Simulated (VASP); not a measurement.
SnH2:

```
CELL_PARAMETERS angstrom
0.00000 2.65451 2.65451
2.65451 0.00000 2.65451
2.65451 2.65451 0.00000
ATOMIC_POSITIONS crystal
Sn 0.00000 0.00000 0.00000
H 0.25000 0.25000 0.25000
H 0.75000 0.75000 0.75000
```

Base run:

- Program: VASP 6.6.1
- Functional: PBEsol
- Potentials or basis: VASP PAW PBE potentials, release 64 (Sn_d, H)
- Cutoff: 500 eV
- k mesh: 6 × 6 × 6
- Occupations: fermi-dirac, width 0.5 eV
- Spin: no spin polarisation

Its results: band gap on the k mesh zero (bands 8 and 9 overlap by 5.27 eV); pressure -1.1 GPa.

Task: The run is repeated on the same cell with these changes: occupations from fermi-dirac, width 0.5 eV to fermi-dirac, width 0.02 eV; dispersion from none to D3(BJ). What comes out?

Result: Band gap on the k mesh zero (bands 8 and 9 overlap by 5.27 eV); pressure 2.9 GPa.

Caveats: the structure was generated, so it needn't be the stable form of SnH2; the PAW data sets were made with another functional, which shifts forces and pressure a little; spin-orbit coupling is left out, which moves the levels of the heavy elements; so wide a smearing shifts energies and pressures (at least some runs).

Wall time of the runs with 3 atoms in the input: PBEsol single point, 9.5 s on one MPI rank of Intel Xeon 8481C; PBEsol+D3(BJ) single point, 10 s on one MPI rank of Intel Xeon (Emerald Rapids). Launch command: `mpirun -np 1 vasp_std > vasp.out`. Each time covers all that its run computed. The hosts were shared with other jobs, which can slow a run.
